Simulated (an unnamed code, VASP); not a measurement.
**Two plane-wave programs on SrB3Pd2**

```
Sr B Pd
1.0
     8.44557    0.00000    0.00000
     0.00000    5.86638    0.00000
     0.00000    0.00000    3.06178
Sr B Pd
2 6 4
Direct
  0.75000 0.26073 0.98756
  0.25000 0.73927 0.98756
  0.14334 0.23970 0.01212
  0.64334 0.76030 0.01212
  0.35666 0.23970 0.01212
  0.85666 0.76030 0.01212
  0.75000 0.79509 0.51167
  0.25000 0.20491 0.51167
  0.00000 0.00000 0.50090
  0.50000 0.50000 0.47571
  0.50000 0.00000 0.50090
  0.00000 0.50000 0.47571
```

Alike in both runs: task single point; functional PBE; k mesh 2 × 4 × 6; occupations gaussian, width 0.1 eV; collinear spin.

|  | VASP | unnamed code |
| --- | --- | --- |
| version | VASP 6.6.1 | unnamed code |
| potentials or method | VASP PAW PBE potentials, release 64 (Sr_sv, B, Pd) | scalar-relativistic, plane waves, PAW |
| plane-wave cutoff (eV) | 500 | 420 |
| valence electrons in the cell | 78 | 110 |

```tsv
	VASP	unnamed code	unnamed code less VASP
gap on the k mesh at the Fermi level (eV)	none	none	-
pressure (GPa)	0.4	0.1	-0.33
traceless stress, the component that is largest in VASP (GPa)	0.27	0.35	+0.075
rms of the force components (eV/Å)	0.027	0.025	-0.0022
net moment per atom (μB)	0.00	0.00	0.000
```

Atom by atom the forces differ by 0.003 eV/Å (rms over components). A gap of «none» marks a metal or a gap that the smearing closes. VASP's potentials hold 78 valence electrons a cell and the unnamed code's 110, so a difference there can come from the potentials and not from the codes. The unnamed code's warnings: seeded moment not kept.

The k mesh is coarse, so the values compare programs but aren't converged.

Time and hardware:

- unnamed code: 22 s of wall time on 4 threads of an Arm Neoverse V2, started by `dft run input.yaml --threads 4 --pin off --max-ram 10240MiB --backend cpu --events-out ev --progress --plain --runs-dir out`.

Each time is that of a single run on a host shared with other jobs, which can slow it. A run may also have computed things that aren't shown. The unnamed code was a development build.
